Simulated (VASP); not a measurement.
# ScSi3C4 (P-43m) in VASP: a series of runs, part 2 of 2

VASP 6.6.1. Earlier steps stand in the parts before.

## Step 3: Single point, PBE

The input, INCAR:

```
SYSTEM = ScSi3C4
ALGO = Normal
EDIFF = 1E-6
ENCUT = 520
GGA = PE
ISIF = 2
ISMEAR = 0
LASPH = .TRUE.
LCHARG = .FALSE.
LREAL = .FALSE.
LWAVE = .FALSE.
NBANDS = 30
NELM = 60
PREC = Accurate
SIGMA = 0.1
```

The input, KPOINTS:

```
k-points
0
G
  8 8 8
  0 0 0
```

The input, POSCAR:

```
ScSi3C4
1.0
    4.5458241757      0.0000000000      0.0000000000
    0.0000000000      4.5458241757      0.0000000000
    0.0000000000      0.0000000000      4.5458241757
Sc Si C
1 3 4
Direct
    0.0000000000      0.0000000000      0.0000000000
    0.0000000000      0.5000000000      0.5000000000
    0.5000000000      0.0000000000      0.5000000000
    0.5000000000      0.5000000000      0.0000000000
    0.2710787702      0.2710787702      0.2710787702
    0.7289212298      0.7289212298      0.2710787702
    0.2710787702      0.7289212298      0.7289212298
    0.7289212298      0.2710787702      0.7289212298
```

Potentials or basis: VASP PAW PBE potentials, release 64 (Sc_sv, Si, C).

On the command line:

```
$ cat potpaw_PBE.64/Sc_sv/POTCAR potpaw_PBE.64/Si/POTCAR potpaw_PBE.64/C/POTCAR > POTCAR
$ mpirun -np 1 vasp_std > vasp.out
```

OUTCAR:

```text
SYSTEM = ScSi3C4
   EDIFF = 1E-6
   ENCUT = 520
   GGA = PE
   ISIF = 2
   ISMEAR = 0
   LASPH = .TRUE.
   LREAL = .FALSE.
   NELM = 60
   PREC = Accurate

 ion  position               nearest neighbor table
   1  0.000  0.000  0.000-   5 2.13   6 2.13   7 2.13   8 2.13   3 3.21   4 3.21   2 3.21   2 3.21
                             3 3.21   2 3.21   4 3.21   2 3.21   3 3.21   4 3.21   3 3.21   4 3.21
   2  0.000  0.500  0.500-   5 1.92   6 1.92   7 1.92   8 1.92   1 3.21   1 3.21   1 3.21   1 3.21

   3  0.500  0.000  0.500-   5 1.92   6 1.92   7 1.92   8 1.92   1 3.21   1 3.21   1 3.21   1 3.21

   4  0.500  0.500  0.000-   5 1.92   6 1.92   7 1.92   8 1.92   1 3.21   1 3.21   1 3.21   1 3.21

   5  0.271  0.271  0.271-   2 1.92   3 1.92   4 1.92   1 2.13
   6  0.729  0.729  0.271-   2 1.92   3 1.92   4 1.92   1 2.13
   7  0.271  0.729  0.729-   2 1.92   3 1.92   4 1.92   1 2.13
   8  0.729  0.271  0.729-   2 1.92   3 1.92   4 1.92   1 2.13

  LATTYP: Found a simple cubic cell.
 ALAT       =     4.5458241757

  Lattice vectors:

 A1 = (   4.5458241757,   0.0000000000,   0.0000000000)
 A2 = (   0.0000000000,   4.5458241757,   0.0000000000)
 A3 = (   0.0000000000,   0.0000000000,   4.5458241757)

Analysis of symmetry for initial positions (statically):
=====================================================================
 Subroutine PRICEL returns:
 Original cell was already a primitive cell.

 Routine SETGRP: Setting up the symmetry group for a
 simple cubic supercell.

 Subroutine GETGRP returns: Found 24 space group operations
 (whereof 24 operations were pure point group operations)
 out of a pool of 48 trial point group operations.

The static configuration has the point symmetry T_d .

Analysis of symmetry for dynamics (positions and initial velocities):
=====================================================================
 Subroutine PRICEL returns:
 Original cell was already a primitive cell.

 Routine SETGRP: Setting up the symmetry group for a
 simple cubic supercell.

 Subroutine GETGRP returns: Found 24 space group operations
 (whereof 24 operations were pure point group operations)
 out of a pool of 48 trial point group operations.

The dynamic configuration has the point symmetry T_d .

 Subroutine INISYM returns: Found 24 space group operations
 (whereof 24 operations are pure point group operations),
 and found     1 'primitive' translations

----------------------------------------------------------------------------------------

                                     Primitive cell

  volume of cell :      93.9373

  direct lattice vectors                    reciprocal lattice vectors
     4.545824176  0.000000000  0.000000000     0.219982111  0.000000000  0.000000000
     0.000000000  4.545824176  0.000000000     0.000000000  0.219982111  0.000000000
     0.000000000  0.000000000  4.545824176     0.000000000  0.000000000  0.219982111

  length of vectors
     4.545824176  4.545824176  4.545824176     0.219982111  0.219982111  0.219982111

  position of ions in fractional coordinates (direct lattice)
     0.000000000  0.000000000  0.000000000
     0.000000000  0.500000000  0.500000000
     0.500000000  0.000000000  0.500000000
     0.500000000  0.500000000  0.000000000
     0.271078770  0.271078770  0.271078770
     0.728921230  0.728921230  0.271078770
[... 33 lines left out ...]
     0.000000000  0.000000000  0.000000000

 Subroutine IBZKPT returns following result:
 ===========================================

 Found     35 irreducible k-points:

 Following reciprocal coordinates:
            Coordinates               Weight
  0.000000  0.000000  0.000000      1.000000
  0.125000  0.000000  0.000000      6.000000
  0.250000  0.000000  0.000000      6.000000
  0.375000  0.000000  0.000000      6.000000
  0.500000  0.000000  0.000000      3.000000
  0.125000  0.125000  0.000000     12.000000
[... 16 lines left out ...]
  0.375000  0.375000  0.125000     24.000000
  0.500000  0.375000  0.125000     24.000000
 [... further k-points ...]
   k-points           NKPTS =     35   k-points in BZ     NKDIM =     35   number of bands    NBANDS=     30
   number of dos      NEDOS =    301   number of ions     NIONS =      8
   total plane-waves  NPLWV =  46656
   dimension x,y,z NGX =    36 NGY =   36 NGZ =   36
   dimension x,y,z NGXF=    72 NGYF=   72 NGZF=   72
   ions per type =               1   3   4
   NGX,Y,Z   is equivalent  to a cutoff of  13.17, 13.17, 13.17 a.u.
   NGXF,Y,Z  is equivalent  to a cutoff of  26.33, 26.33, 26.33 a.u.
 SYSTEM =  ScSi3C4
   PREC   = accura    normal or accurate (medium, high low for compatibility)
   ISTART =      0    job   : 0-new  1-cont  2-samecut
   ICHARG =      2    charge: 1-file 2-atom 10-const
   ISPIN  =      1    spin polarized calculation?
   LNONCOLLINEAR =      F non collinear calculations
   LSORBIT =      F    spin-orbit coupling
   LASPH  =      T    aspherical Exc in radial PAW
   ENCUT  =  520.0 eV  38.22 Ry    6.18 a.u.   8.45  8.45  8.45*2*pi/ulx,y,z
   NELM   =     60;   NELMIN=  2; NELMDL= -5     # of ELM steps
   EDIFF  = 0.1E-05   stopping-criterion for ELM
   LREAL  =      F    real-space projection
[... 7 lines left out ...]
   TEBEG  =    0.0;   TEEND  =   0.0 temperature during run
   PSTRESS=    0.0 pullay stress
   NELECT =      39.0000    total number of electrons
   NUPDOWN=      -1.0000    fix difference up-down
   EMIN   =  10.00;   EMAX   =-10.00  energy-range for DOS
   EFERMI =   0.00;   METHOD = LEGACY
   ISMEAR =     0;   SIGMA  =   0.10  broadening in eV -4-tet -1-fermi 0-gaus
   EFERMI_NEDOS =   21; number of points for ismear=-14 and -15
   IALGO  =     38    algorithm
   IMIX   =      4    mixing-type and parameters
     AMIX     =   0.40;   BMIX     =  1.00
     AMIX_MAG =   1.60;   BMIX_MAG =  1.00
  volume/ion in A,a.u.               =      11.74        79.24
  Fermi-wavevector in a.u.,A,eV,Ry     =   1.221285  2.307894 20.293598  1.491537
  Thomas-Fermi vector in A             =   2.356473
   LORBIT       =      0    0 simple, 1 ext, 2 COOP (PROOUT), +10 PAW based schemes
   GGA     = PE    functional components
   LHFCALC =     F    Hartree Fock is set to
   AEXX    =    0.0000 exact exchange contribution
   IVDW    =     0    specifies the selected vdW correction
   LEPSILON=     F    determine dielectric tensor
   LRPA    =     F    only Hartree local field effects (RPA)
 non-spin polarized calculation
 Gauss-broadening in eV      SIGMA  =   0.10
  energy-cutoff  :      520.00
  volume of cell :       93.94
 maximum number of plane-waves:      2560
 NGX is ok and might be reduce to    36

 number of electron      39.0000003 magnetization

 Free energy of the ion-electron system (eV)
  ---------------------------------------------------
  ext. energy  EPLUGINS =         0.00000000
  ---------------------------------------------------
  free energy    TOTEN  =       -58.32043361 eV

  energy without entropy =      -58.27179371  energy(sigma->0) =      -58.29611366

 E-fermi :   6.5167     XC(G=0): -10.9849

 val. band max:        6.5164918313   @ k =   0.5000   0.5000   0.1250
 cond. band min:       6.5200803069   @ k =   0.3750   0.2500   0.1250
 fundamental gap:      0.0035884756
 Fermi energy:         6.5166603649

 k-point     1 :       0.0000    0.0000    0.0000
  band No.  band energies     occupation
      1     -41.1577      2.00000
      2     -19.9297      2.00000
      3     -19.9297      2.00000
      4     -19.9297      2.00000
      5      -7.7387      2.00000
      6      -3.2871      2.00000
[... 781 lines left out ...]
     29      13.6511      0.00000
     30      13.9296      0.00000

 [... further k-points ...]
[... 5 lines left out ...]
  --------------------------------------------------------------------------------------
  -------------------------------------------------------------------------------------
  Total        0.0662313      0.0662313      0.0662313     -0.0000000     -0.0000000      0.0000000
  in kB        1.1296290      1.1296290      1.1296290     -0.0000000     -0.0000000      0.0000000
  external PRESSURE =       1.1296290 kB  Pullay stress =       0.0000000 kB

 VOLUME and BASIS-vectors are now :
 -----------------------------------------------------------------------------
  energy-cutoff  :      520.00
  volume of cell :       93.94
      direct lattice vectors                 reciprocal lattice vectors
     4.545824176  0.000000000  0.000000000     0.219982111  0.000000000  0.000000000
     0.000000000  4.545824176  0.000000000     0.000000000  0.219982111  0.000000000
     0.000000000  0.000000000  4.545824176     0.000000000  0.000000000  0.219982111

 POSITION                                       TOTAL-FORCE (eV/Angst)
 -----------------------------------------------------------------------------------
      0.00000      0.00000      0.00000         0.000000     -0.000000      0.000000
      0.00000      2.27291      2.27291        -0.000000     -0.000000     -0.000000
      2.27291      0.00000      2.27291        -0.000000     -0.000000      0.000000
      2.27291      2.27291      0.00000        -0.000000     -0.000000     -0.000000
      1.23228      1.23228      1.23228         0.021022      0.021022      0.021022
      3.31355      3.31355      1.23228        -0.021022     -0.021022      0.021022
      1.23228      3.31355      3.31355         0.021022     -0.021022     -0.021022
      3.31355      1.23228      3.31355        -0.021022      0.021022     -0.021022
 -----------------------------------------------------------------------------------
    total drift:                               -0.000000     -0.000000      0.000000

  FREE ENERGIE OF THE ION-ELECTRON SYSTEM (eV)
  ---------------------------------------------------
  free  energy   TOTEN  =       -58.3204336063 eV

  energy  without entropy=      -58.2717937147  energy(sigma->0) =      -58.29611366
```

Run time: 37 s. Hardware: 1 thread of Intel Xeon 6975P-C (Granite Rapids), shared host; peak memory 0.25 GiB.

Results:

```
Free energy            : -58.3204 eV
Pressure               : 0.1 GPa
Largest force          : 0.036 eV/Å
Band gap on the k mesh : zero (an odd number of electrons rules out a gap without spin polarisation)
```

Forces on the atoms (eV/Å):
```
Sc   0.000  0.000  0.000
Si   0.000  0.000  0.000
Si   0.000  0.000  0.000
Si   0.000  0.000  0.000
C    0.021  0.021  0.021
C   -0.021 -0.021  0.021
C    0.021 -0.021 -0.021
C   -0.021  0.021 -0.021
```

Caveat: an odd number of electrons without spin polarisation forces a metal; a magnetic or distorted state may lie lower.

## Step 4: Relaxation of cell and atoms, PBE

This run uses another cell than the first one, of 14.85 Å³/atom.

The input, INCAR:

```
PREC = Accurate
ENCUT = 600
EDIFF = 1E-6
ISMEAR = 0
SIGMA = 0.1
LREAL = False
LASPH = True
NELM = 60
ALGO = Normal
ISIF = 3
LWAVE = False
LCHARG = False
GGA = PE
IBRION = 2
NSW = 90
EDIFFG = -0.04
```

The input, KPOINTS:

```
regular mesh
0
Gamma
  4 4 4
```

The input, POSCAR:

```
ScSi3C4
1.0
    4.9162843600      0.0000000000      0.0000000000
    0.0000000000      4.9162843600      0.0000000000
    0.0000000000      0.0000000000      4.9162843600
Sc Si C
1 3 4
Direct
    0.0000000000      0.0000000000      0.0000000000
    0.0000000000      0.5000000000      0.5000000000
    0.5000000000      0.0000000000      0.5000000000
    0.5000000000      0.5000000000      0.0000000000
    0.2626802000      0.2626802000      0.2626802000
    0.7373198000      0.7373198000      0.2626802000
    0.2626802000      0.7373198000      0.7373198000
    0.7373198000      0.2626802000      0.7373198000
```

On the command line:

```
$ cat potpaw_PBE.64/Sc_sv/POTCAR potpaw_PBE.64/Si/POTCAR potpaw_PBE.64/C/POTCAR > POTCAR
$ mpirun -np 1 vasp_std > vasp.out
```

Run time: 88 s. Hardware: 1 thread of Intel Xeon 6975P-C (Granite Rapids), shared host; peak memory 0.27 GiB.

It converged, with:

```yaml
Free_energy: -58.3655 eV
Relaxed_volume: 11.73 Å³/atom
Relaxed_cell: a = 4.545 Å, b = 4.545 Å, c = 4.545 Å, α = 90.00°, β = 90.00°, γ = 90.00°
Space_group_after_relaxing_to_0.1_Å: P-43m (No. 215)
Energy_gained_by_relaxing: 315.7 meV/atom
Ionic_steps: 8
Pressure_after_relaxing: 0.0 GPa
Largest_force_after_relaxing: 0.004 eV/Å
Band_gap_on_the_k_mesh: zero (an odd number of electrons rules out a gap without spin polarisation)
```

Forces on the atoms (eV/Å):
```
Sc   0.000  0.000  0.000
Si   0.000  0.000  0.000
Si   0.000  0.000  0.000
Si   0.000  0.000  0.000
C    0.002  0.002  0.002
C   -0.002 -0.002  0.002
C    0.002 -0.002 -0.002
C   -0.002  0.002 -0.002
```

Step by step:
```
step  energy change (eV)  largest force (eV/Å)  pressure (GPa)  volume (Å³)
   1              0.0000                0.9552          -24.52       118.83
   2             -1.7859                0.7939           24.67        83.87
   3             -2.4459                1.0199            0.66        93.70
   4             -2.4453                1.0139            1.53        93.24
   5             -2.5186                0.2316            1.30        93.16
   6             -2.5230                0.0041            1.31        93.17
   7             -2.5245                0.0038           -0.88        94.34
   8             -2.5258                0.0041            0.01        93.86
```

Final structure:
```cif
data_structure
_symmetry_space_group_name_H-M 'P 1'
_symmetry_Int_Tables_number 1
_cell_length_a 4.5446
_cell_length_b 4.5446
_cell_length_c 4.5446
_cell_angle_alpha 90.000
_cell_angle_beta 90.000
_cell_angle_gamma 90.000
_cell_volume 93.86
loop_
_atom_site_label
_atom_site_type_symbol
_atom_site_fract_x
_atom_site_fract_y
_atom_site_fract_z
_atom_site_occupancy
Sc1 Sc 0.00000 0.00000 0.00000 1
Si1 Si 0.00000 0.50000 0.50000 1
Si2 Si 0.50000 0.00000 0.50000 1
Si3 Si 0.50000 0.50000 0.00000 1
C1 C 0.27124 0.27124 0.27124 1
C2 C 0.72876 0.72876 0.27124 1
C3 C 0.27124 0.72876 0.72876 1
C4 C 0.72876 0.27124 0.72876 1
```

Levels at points of the mesh, in eV from the Fermi level:
```tsv
k point	band 16	band 17	band 18	band 19	band 20	band 21	band 22	band 23	band 24
(0.00, 0.00, 0.00)	-2.21	-2.21	-0.37	-0.37	-0.37	1.56	1.56	1.56	2.41
(0.50, 0.00, 0.00)	-2.47	-2.47	-1.16	0.14	0.14	3.29	3.59	3.61	3.61
(0.50, 0.50, 0.00)	-1.98	-1.48	-0.90	0.03	0.03	3.51	3.83	4.39	4.58
(0.50, 0.50, 0.50)	-1.32	-1.32	-0.19	-0.19	-0.19	3.52	3.52	3.66	3.66
```

Caveat: the volume moved by over 15 % at a fixed basis, so the end points are rough; an odd number of electrons without spin polarisation forces a metal; a magnetic or distorted state may lie lower.

## Step 5: Relaxation of cell and atoms, PBE

The input, INCAR:

```
SYSTEM = ScSi3C4
PREC = Accurate
ENCUT = 600
EDIFF = 1E-6
ISMEAR = 0
SIGMA = 0.1
LREAL = .False.
LASPH = .True.
NELM = 80
ALGO = Normal
ISIF = 3
LWAVE = .False.
LCHARG = .False.
GGA = PE
IBRION = 2
NSW = 100
EDIFFG = -0.01
```

The input, KPOINTS:

```
Automatic mesh
0
Gamma
  8 8 8
  0 0 0
```

The input, POSCAR:

```
ScSi3C4
1.0
    4.5455390356      0.0000000000      0.0000000000
    0.0000000000      4.5455390356      0.0000000000
    0.0000000000      0.0000000000      4.5455390356
Sc Si C
1 3 4
Direct
    0.0000000000      0.0000000000      0.0000000000
    0.0000000000      0.5000000000      0.5000000000
    0.5000000000      0.0000000000      0.5000000000
    0.5000000000      0.5000000000      0.0000000000
    0.2709146503      0.2709146503      0.2709146503
    0.7290853497      0.7290853497      0.2709146503
    0.2709146503      0.7290853497      0.7290853497
    0.7290853497      0.2709146503      0.7290853497
```

On the command line:

```
$ cat potpaw_PBE.64/Sc_sv/POTCAR potpaw_PBE.64/Si/POTCAR potpaw_PBE.64/C/POTCAR > POTCAR
$ mpirun -np 1 vasp_std > vasp.out
```

Run time: 56 s. Hardware: 1 thread of Intel Xeon 6975P-C (Granite Rapids), shared host; peak memory 0.26 GiB.

The run converged. Its results:

| Property | Result |
| --- | --- |
| Free energy | -58.3247 eV |
| Relaxed volume | 11.75 Å³/atom |
| Relaxed cell | a = 4.546 Å, b = 4.546 Å, c = 4.546 Å, α = 90.00°, β = 90.00°, γ = 90.00° |
| Space group after relaxing (to 0.1 Å) | P-43m (No. 215) |
| Energy gained by relaxing | 0.0 meV/atom |
| Ionic steps | 3 |
| Pressure after relaxing | 0.0 GPa |
| Band gap on the k mesh | zero (an odd number of electrons rules out a gap without spin polarisation) |

Forces on the atoms (eV/Å):
```
Sc   0.000  0.000  0.000
Si   0.000  0.000  0.000
Si   0.000  0.000  0.000
Si   0.000  0.000  0.000
C    0.002  0.002  0.002
C   -0.002 -0.002  0.002
C    0.002 -0.002 -0.002
C   -0.002  0.002 -0.002
```

The path:
```tsv
step	energy change (eV)	largest force (eV/Å)	pressure (GPa)	volume (Å³)
1	0.0000	0.0683	0.06	93.92
2	-0.0003	0.0136	-0.07	93.98
3	-0.0004	0.0027	-0.05	93.97
```

Final structure:
```
Sc Si C
1.0
     4.54635    0.00000    0.00000
     0.00000    4.54635    0.00000
     0.00000    0.00000    4.54635
Sc Si C
1 3 4
Direct
  0.00000 0.00000 0.00000
  0.00000 0.50000 0.50000
  0.50000 0.00000 0.50000
  0.50000 0.50000 0.00000
  0.27125 0.27125 0.27125
  0.72875 0.72875 0.27125
  0.27125 0.72875 0.72875
  0.72875 0.27125 0.72875
```

Levels at points of the mesh, in eV from the Fermi level:
| k point | band 17 | band 18 | band 19 | band 20 | band 21 | band 22 | band 23 | band 24 |
| --- | --- | --- | --- | --- | --- | --- | --- | --- |
| (0.00, 0.00, 0.00) | -2.20 | -0.37 | -0.37 | -0.37 | 1.56 | 1.56 | 1.56 | 2.40 |
| (0.50, 0.00, 0.00) | -2.47 | -1.16 | 0.14 | 0.14 | 3.29 | 3.59 | 3.61 | 3.61 |
| (0.50, 0.50, 0.00) | -1.47 | -0.90 | 0.03 | 0.03 | 3.50 | 3.82 | 4.38 | 4.58 |
| (0.50, 0.50, 0.50) | -1.32 | -0.19 | -0.19 | -0.19 | 3.51 | 3.51 | 3.66 | 3.66 |

Caveat: an odd number of electrons without spin polarisation forces a metal; a magnetic or distorted state may lie lower.

## Step 6: Overview

| task | cell | k mesh | cutoff (eV) | gap on the mesh (eV) | pressure (GPa) | relaxed volume (Å³/atom) |
| --- | --- | --- | --- | --- | --- | --- |
| single point | a = 4.546 Å, 8 atoms, atomic positions A | 8 × 8 × 8 | 520 | none | 0.1 | - |
| relaxation of cell and atoms | relaxed from a = 4.916 Å, 8 atoms, atomic positions B | 4 × 4 × 4 | 600 | none | 0.0 | 11.73 |
| relaxation of cell and atoms | relaxed from a = 4.546 Å, 8 atoms, atomic positions C | 8 × 8 × 8 | 600 | none | 0.0 | 11.75 |

Alike in all rows: level PBE; potentials or basis VASP PAW PBE potentials, release 64 (Sc_sv, Si, C); no spin polarisation; smearing gaussian 0.1 eV.

Caveats: an odd number of electrons without spin polarisation forces a metal; a magnetic or distorted state may lie lower; the volume moved by over 15 % at a fixed basis, so the end points are rough (at least some runs).

Total energies depend on the potentials used, so only differences within one code and one set of settings carry meaning.

The gap in the log of VASP goes by the Fermi energy; the results here count the filled bands.